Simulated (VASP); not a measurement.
This VASP 6.6.1 run on CuI needs a look.

Contents of INCAR:

```
  GGA = PE
  ISMEAR = -5
  SIGMA = 0.03
  LWAVE = False
  LCHARG = False
  ISIF = 2
  NSW = 30
  PREC = Accurate
  LASPH = True
  LREAL = False
  ALGO = Normal
  EDIFF = 1E-6
  NELM = 59
  GGA_COMPAT = False
  IBRION = 2
  EDIFFG = -0.01
  NELMIN = 4
  ENCUT = 380
  EFERMI = MIDGAP
```

The input KPOINTS:

```
Automatic mesh
0
Gamma
  1 1 1
  0 0 0
```

Contents of POSCAR:

```
CuI
1.0
    4.0901961900      0.0000000000      0.0000000000
    0.0000000000      4.0901961900      0.0000000000
    0.0000000000      0.0000000000      6.5514580400
I Cu
2 2
Direct
    0.0115280000      0.4993250000      0.7591220000
    0.4809290000     -0.0056990000      0.2552630000
    0.0125220000     -0.0012590000     -0.0153950000
    0.4998480000      0.5248380000     -0.0014880000
```

Potentials or basis: VASP PAW PBE potentials, release 64 (I, Cu).

Run with:

```console
$ cat potpaw_PBE.64/I/POTCAR potpaw_PBE.64/Cu/POTCAR > POTCAR
$ mpirun -np 4 vasp_std > vasp.out
```

OUTCAR:

```text
GGA = PE
   ISMEAR = -5
   ISIF = 2
   NSW = 30
   PREC = Accurate
   LASPH = True
   LREAL = False
   EDIFF = 1E-6
   NELM = 59
   IBRION = 2
   EDIFFG = -0.01
   NELMIN = 4
   ENCUT = 380
   EFERMI = MIDGAP

|       ---->  I REFUSE TO CONTINUE WITH THIS SICK JOB ... BYE!!! <----       |
|                                                                             |
 -----------------------------------------------------------------------------
```

On the terminal:

```text
POSCAR found type information on POSCAR I Cu
 POSCAR found :  2 types and       4 ions
 scaLAPACK will be used
 LDA part: xc-table for (Slater+PW92), standard interpolation
[... 15 lines left out ...]

1
1
1
1
```

Task: Diagnose the run.

Result: The input was rejected before any iteration. The input holds a flaw that was put in on purpose: tetrahedra on too few k points (ISMEAR = -5; KPAR = left out; k = 1 × 1 × 1).
